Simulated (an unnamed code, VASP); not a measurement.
Two plane-wave programs on Mo

File POSCAR:

```
Mo
1.0
    2.6534450853      0.0000000000      0.0000000000
   -1.3267225426      2.2979508514      0.0000000000
    0.0000000000      0.0000000000      2.5551807000
Mo
1
Direct
    0.0000000000      0.0000000000      0.5000000000
```

Contents of INCAR.step1:

```
SYSTEM = Mo
ALGO     = Normal         ! electronic algorithm
EDIFF    = 1E-4           ! SCF threshold, eV
ENCUT    = 520            ! plane-wave cutoff, eV
GGA      = PE             ! functional
ISMEAR   = 0              ! smearing method
LASPH    = .True.         ! aspherical terms in the spheres
LCHARG   = .False.        ! write CHGCAR
LREAL    = .False.        ! projectors in reciprocal space
LWAVE    = .True.         ! write WAVECAR
NBANDS   = 13             ! bands
NELM     = 80             ! most SCF steps
PREC     = Accurate       ! precision mode
SIGMA    = 0.15           ! smearing width, eV
```

Contents of INCAR.step2:

```
SYSTEM = Mo
ALGO     = Normal         ! electronic algorithm
EDIFF    = 1E-6           ! SCF threshold, eV
ENCUT    = 520            ! plane-wave cutoff, eV
ISIF     = 2              ! what is computed and relaxed
ISMEAR   = 0              ! smearing method
ISTART   = 1            
LASPH    = .True.         ! aspherical terms in the spheres
LCHARG   = .False.        ! write CHGCAR
LMIXTAU  = .True.       
LREAL    = .False.        ! projectors in reciprocal space
LWAVE    = .False.        ! write WAVECAR
METAGGA  = R2SCAN         ! meta-GGA
NBANDS   = 13             ! bands
NELM     = 80             ! most SCF steps
PREC     = Accurate       ! precision mode
SIGMA    = 0.15           ! smearing width, eV
```

Contents of KPOINTS:

```
k-points
0
Gamma
  18 18 18
  0 0 0
```

Input for the unnamed code:

```yaml
crystal:
  lattice:
    - [2.6534450853, 0.0, 0.0]
    - [-1.3267225426, 2.2979508514, 0.0]
    - [0.0, 0.0, 2.5551807]
  atoms:
    - { symbol: Mo, position: [0.0, 0.0, 0.5] }
basis:
  ecutwfc: 500
kpoints:
  mp_grid: { grid: [18, 18, 18] }
hamiltonian:
  xc: r2scan
scf:
  occupations: { method: gaussian, width: 0.15 }
output:
  forces: true
  stress: true
  eigenvalues: true
```

Change from the starting cell: strain -0.030 along x and y, +0.000 along z, atoms carried along.

Alike in both runs: task single point; functional r2SCAN; k mesh 18 × 18 × 18; occupations gaussian, width 0.15 eV; no spin polarisation.

```csv
,VASP,unnamed code
version,VASP 6.6.1,unnamed code
potentials or method,"VASP PAW PBE potentials, release 64 (Mo_sv)","scalar-relativistic, plane waves, PAW"
plane-wave cutoff (eV),520,500
valence electrons in the cell,14,14
```

|  | VASP | unnamed code | unnamed code less VASP |
| --- | --- | --- | --- |
| gap on the k mesh at the Fermi level (eV) | none | none | - |
| pressure (GPa) | 17.7 | 16.3 | -1.35 |
| traceless stress, the component that is largest in VASP (GPa) | -13.44 | -13.42 | +0.020 |

VASP's potentials were made for PBE, not for r2SCAN. A gap of «none» marks a metal or a gap that the smearing closes.

Cost of the runs:

- unnamed code: 12 s of wall time on 1 thread of an AMD EPYC 7R43 (Zen 3), started by `dft run input.yaml --threads 1 --pin off --max-ram 2560MiB --backend cpu --events-out ev --progress --plain --runs-dir out`.

Each run was timed once on a shared host, so it is rough. A run may also have computed things that aren't shown. The unnamed code was a development build.
